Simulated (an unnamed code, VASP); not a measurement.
One calculation of KF, two programs

POSCAR

```
KF
1.0
    0.0000000000      2.6544134050      2.6544134050
    2.6544134050      0.0000000000      2.6544134050
    2.6544134050      2.6544134050      0.0000000000
K F
1 1
Direct
    0.0000000000      0.0000000000      0.0000000000
    0.5000000000      0.5000000000      0.5000000000
```

INCAR.step1

```
  ALGO = Normal
  EDIFF = 1E-4
  ENCUT = 520
  GGA = PE
  ISMEAR = -1
  LASPH = T
  LCHARG = F
  LREAL = F
  LWAVE = T
  NBANDS = 15
  NELM = 100
  PREC = Accurate
  SIGMA = 0.02
```

File INCAR.step2:

```
  ALGO = Normal
  EDIFF = 1E-8
  ENCUT = 520
  ISIF = 2
  ISMEAR = -1
  ISTART = 1
  LASPH = T
  LCHARG = F
  LEFG = T
  LMIXTAU = T
  LREAL = F
  LWAVE = F
  METAGGA = R2SCAN
  NBANDS = 15
  NELM = 100
  PREC = Accurate
  SIGMA = 0.02
```

The input KPOINTS:

```
k-points
0
Gamma
  4 4 4
```

Input for the unnamed code:

```yaml
crystal:
  lattice:
    - [0.0, 2.654413405, 2.654413405]
    - [2.654413405, 0.0, 2.654413405]
    - [2.654413405, 2.654413405, 0.0]
  atoms:
    - { symbol: K, position: [0.0, 0.0, 0.0] }
    - { symbol: F, position: [0.5, 0.5, 0.5] }
kpoints:
  mp_grid: { grid: [4, 4, 4] }
scf:
  occupations: { method: fermi_dirac, width: 0.02 }
hamiltonian:
  xc: r2scan
  pseudopotentials: { kind: paw }
output:
  forces: true
  stress: true
  eigenvalues: true
  efg: { contact_densities: true }
```

Alike in both runs: task electric field gradients; functional r2SCAN; k mesh 4 × 4 × 4; occupations fermi-dirac, width 0.02 eV; no spin polarisation.

```csv
,VASP,unnamed code
version,VASP 6.6.1,unnamed code
potentials or method,"VASP PAW PBE potentials, release 64 (K_sv, F)","PAW with the unnamed code's default frozen-core files, scalar-relativistic"
plane-wave cutoff (eV),520,500
valence electrons in the cell,16,16
```

|  | VASP | unnamed code | unnamed code less VASP |
| --- | --- | --- | --- |
| gap on the k mesh at the Fermi level (eV) | 6.94 | 6.94 | +0.001 |
| pressure (GPa) | 0.2 | 0.2 | +0.04 |

VASP's potentials were made for PBE, not for r2SCAN. With one functional, cell and mesh, what is left measures potentials, basis and numerics.

The k mesh is coarse, so the values compare programs but aren't converged.
